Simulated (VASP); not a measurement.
A run of VASP 6.6.1 is set up as follows.

Contents of INCAR:

```
PREC     = Accurate       # precision mode
ENCUT    = 400            # plane-wave cutoff, eV
EDIFF    = 1E-6           # SCF threshold, eV
ISMEAR   = 0              # smearing method
SIGMA    = 0.03           # smearing width, eV
LREAL    = F              # projectors in reciprocal space
LASPH    = T              # aspherical terms in the spheres
NELM     = 120            # most SCF steps
ALGO     = Normal         # electronic algorithm
ISIF     = 2              # what is computed and relaxed
LWAVE    = F              # write WAVECAR
LCHARG   = F              # write CHGCAR
LDIPOL   = T            
IDIPOL   = 3            
DIPOL    = 0.5 0.5 0.289
GGA      = PE             # functional
IVDW     = 13             # dispersion correction
NBANDS   = 12             # bands
GGA_COMPAT= F            
NELMDL   = -8
```

KPOINTS

```
regular mesh
0
Gamma
  12 12 1
```

Contents of POSCAR:

```
As
1.0
    3.5655719266      0.0000000000      0.0000000000
   -1.7827859633      3.0878758674      0.0000000000
    0.0000000000      0.0000000000     26.6000000028
As
2
Direct
    0.3333333333      0.6666666667      0.2631778898
    0.6666666667      0.3333333333      0.3157694786
```

Potentials or basis: VASP PAW PBE potentials, release 64 (As).

The run is started by

```sh
$ cat potpaw_PBE.64/As/POTCAR > POTCAR
$ mpirun -np 1 vasp_std > vasp.out
```

Q: Predict the largest force.

A: 0.081 eV/Å.

Q: What does it give for the band gap on the k mesh?

A: 1.54 eV (least direct gap 2.05 eV).

Q: Estimate the dispersion energy per atom.

A: -0.248 eV.

Forces in eV/Å, atoms in the order of the input:
```
As   0.000  0.000 -0.081
As   0.000  0.000  0.081
```

Cost: the PBE+D4 single point behind this (2 atoms in its input) took 60 s on one MPI rank of Intel Xeon 8481C. The host was shared, so the time is rough.
